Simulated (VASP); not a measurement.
Here is a VASP 6.6.1 calculation.

The input INCAR:

```
SYSTEM = MgAl35N36
PREC = Accurate
ENCUT = 520
EDIFF = 1E-6
ISMEAR = 0
SIGMA = 0.01
LREAL = Auto
LASPH = .TRUE.
NELM = 150
ALGO = Normal
ISIF = 2
LWAVE = .FALSE.
LCHARG = .FALSE.
ISPIN = 2
MAGMOM = 0 0 0 0 0 0 0 0 0 0 0 0 0 0 0 0 0 0 0 0 0 0 0 0 0 0 0 0 0 0 0 0 0 0 0 0.02 0.02 0.01 0.01 0.17 0.04 0.06 0.01 0.01 0.01 0.01 0.01 0.09 0.03 0.01 0.01 0.26 0.04 0.06 0.25 0.17 0.04 0.05 0.02 0.04 0 0.01 0 0.09 0.03 0.01 0.01 0.02 0.02 0.01 0.01 0.02
LORBIT = 11
NUPDOWN = 2.0
GGA = PE
NBANDS = 190
NELECT = 286.0
LUSENCCL = .FALSE.
```

Contents of KPOINTS:

```
Automatic mesh
0
Gamma
  1 1 1
  0.25 0.25 0.25
```

POSCAR

```
MgAl35N36
1.0
    9.3892708692      0.0000000883      0.0000000000
   -4.6946355111      8.1313470516      0.0000000000
    0.0000000000      0.0000000000     10.0348065900
Al N Mg
35 36 1
Direct
    0.2222165726      0.1102956936      0.2488912479
    0.1087215950      0.2196671550      0.4999735167
    0.2219786593      0.1103591896      0.7497797646
    0.1104590036      0.2201428796      0.9991191741
    0.2198844018      0.4419668576      0.2476111584
    0.1106364647      0.5566998284      0.5008597372
    0.2188312020      0.4422006155      0.7507100598
    0.1106634624      0.5560140533      0.9989662926
    0.2224315161      0.7774893992      0.2493442053
    0.1113866469      0.8889031700      0.4993931691
    0.2223174949      0.7778779797      0.7498365742
    0.1114022395      0.8886246997      0.9997028635
    0.5564357357      0.1106968680      0.2486265755
    0.4426650689      0.2183650038      0.5011848166
    0.5563808162      0.1110796660      0.7498955453
    0.4435247696      0.2199712906      0.9986757222
    0.5570955029      0.4425639667      0.2458587602
    0.5574400902      0.4423273491      0.7510668275
    0.4444430477      0.5553349292      0.9992799656
    0.5575299244      0.7793996508      0.2477352591
    0.4435967158      0.8894237815      0.5004112149
    0.5578295050      0.7810452095      0.7508557881
    0.4440578264      0.8891291730      0.9991411133
    0.8891887613      0.1108939358      0.2491187085
    0.7782259500      0.2217676480      0.4996908634
    0.8889305511      0.1112119028      0.7497830264
    0.7781075126      0.2219330228      0.9996742003
    0.8890106920      0.4436400433      0.2486412400
    0.7816238522      0.5578666546      0.5010313583
    0.8889258275      0.4436685028      0.7499786850
    0.7795943547      0.5562460748      0.9989741521
    0.8898439778      0.7779667747      0.2490250845
    0.7803234450      0.8912725705      0.5001159296
    0.8897653241      0.7782193580      0.7498354359
    0.7795366525      0.8895215061      0.9991032678
    0.2220794045      0.1111634724      0.4400304609
    0.1110542439      0.2203506270      0.1888559723
    0.2218753490      0.1104950322      0.9397463195
    0.1111282804      0.2214282899      0.6904928949
    0.2048996973      0.4353516537      0.4362080432
    0.1114106558      0.5556788848      0.1892596466
    0.2216174274      0.4438877324      0.9419921223
    0.1113524386      0.5555075396      0.6908481768
    0.2222047409      0.7780085869      0.4403779271
    0.1118474435      0.8883034583      0.1901062776
    0.2223626546      0.7780297277      0.9400775444
    0.1116865864      0.8885639426      0.6897976196
    0.5559573197      0.1112993160      0.4394579909
    0.4442224327      0.2203186961      0.1888606197
    0.5559545880      0.1111461624      0.9400032467
    0.4446007290      0.2214002007      0.6908561538
    0.5655040306      0.4348970199      0.4352908069
    0.4447966889      0.5547400201      0.1920596033
    0.5558637301      0.4440627197      0.9423232959
    0.4449111031      0.5553631070      0.7049245137
    0.5645840537      0.7947457436      0.4365280604
    0.4444961662      0.8885131341      0.1894789698
    0.5560295082      0.7782806192      0.9422082183
    0.4448930419      0.8888608417      0.6906918512
    0.8886554694      0.1112789614      0.4394636330
    0.7783311224      0.2217076020      0.1900097933
    0.8887118908      0.1111689915      0.9397796063
    0.7781614002      0.2219595844      0.6898319494
    0.8889589422      0.4441626695      0.4394960237
    0.7797232143      0.5559151496      0.1892174144
    0.8888666413      0.4440893805      0.9399819800
    0.7786766673      0.5554350719      0.6908337730
    0.8892568628      0.7782118766      0.4400869992
    0.7794260377      0.8887165394      0.1891754405
    0.8894140719      0.7779145146      0.9399756291
    0.7788172144      0.8889727058      0.6906968576
    0.4437939264      0.5557139374      0.4951248844
```

Potentials or basis: VASP PAW PBE potentials, release 64 (Al, N, Mg).

The run is started by

```sh
$ cat potpaw_PBE.64/Al/POTCAR potpaw_PBE.64/N/POTCAR potpaw_PBE.64/Mg/POTCAR > POTCAR
$ mpirun -np 1 vasp_std > vasp.out
```

Problem. Predict the largest force.

Solution. 0.181 eV/Å.

Forces on the atoms (eV/Å):
```
Al   0.069 -0.018  0.025
Al   0.147 -0.022  0.091
Al   0.023 -0.020 -0.015
Al  -0.041  0.038 -0.046
Al  -0.011  0.081 -0.057
Al  -0.094 -0.031 -0.042
Al   0.030  0.008  0.012
Al  -0.014  0.033  0.023
Al   0.038 -0.016 -0.030
Al  -0.037  0.028  0.002
Al   0.037  0.002  0.018
Al  -0.011 -0.003 -0.002
Al  -0.010  0.009  0.033
Al   0.027  0.126 -0.091
Al   0.016 -0.018  0.003
Al  -0.016  0.047  0.015
Al   0.040 -0.002  0.099
Al   0.033  0.020 -0.025
Al  -0.009  0.002  0.003
Al  -0.040  0.006 -0.042
Al  -0.037  0.107  0.024
Al   0.007  0.009 -0.002
Al  -0.047  0.037  0.018
Al  -0.025 -0.013 -0.071
Al  -0.130  0.091 -0.004
Al   0.016 -0.012  0.021
Al  -0.038  0.022  0.005
Al   0.044  0.002  0.042
Al  -0.026 -0.124 -0.054
Al   0.013  0.008 -0.014
Al  -0.006  0.011 -0.006
Al   0.049 -0.051  0.011
Al   0.104 -0.120  0.086
Al   0.050 -0.042  0.004
Al   0.003  0.001 -0.007
N   -0.007 -0.038  0.005
N   -0.036  0.009  0.050
N    0.040 -0.023  0.014
N   -0.045  0.009 -0.022
N   -0.039  0.022 -0.016
N   -0.024 -0.005  0.000
N    0.038 -0.026  0.007
N   -0.029  0.003 -0.002
N    0.061 -0.044 -0.012
N   -0.057  0.030 -0.002
N    0.026 -0.042 -0.014
N   -0.052  0.021 -0.004
N    0.057 -0.070  0.010
N   -0.049  0.000 -0.011
N    0.053 -0.039 -0.014
N   -0.036  0.003  0.027
N   -0.057 -0.008  0.078
N   -0.047  0.025  0.008
N    0.031 -0.034 -0.003
N   -0.013 -0.027 -0.015
N   -0.024  0.013 -0.056
N   -0.030  0.000 -0.010
N    0.040 -0.035 -0.015
N   -0.040  0.001 -0.004
N    0.018 -0.008 -0.035
N   -0.011  0.008  0.001
N    0.048 -0.020  0.011
N   -0.015  0.007 -0.003
N    0.046 -0.006  0.019
N   -0.061  0.029 -0.043
N    0.028 -0.030 -0.002
N   -0.041  0.037  0.026
N    0.004  0.043  0.008
N   -0.040  0.041  0.013
N    0.023 -0.002  0.000
N   -0.056  0.035 -0.036
Mg   0.142 -0.072  0.010
```

Caveat: the k points lie up to 0.39 Å⁻¹ apart; the cell carries a net charge on a neutralising background, which shifts energy and pressure; the total moment is fixed, so each spin has its own Fermi level and the state may be an excited one.

Time and hardware: the PBE single point behind this (72 atoms in its input) took 11 min on one NVIDIA H100 GPU, with one MPI rank of AMD EPYC 7R13 (Zen 3). The host and GPU were shared, so the time is rough.
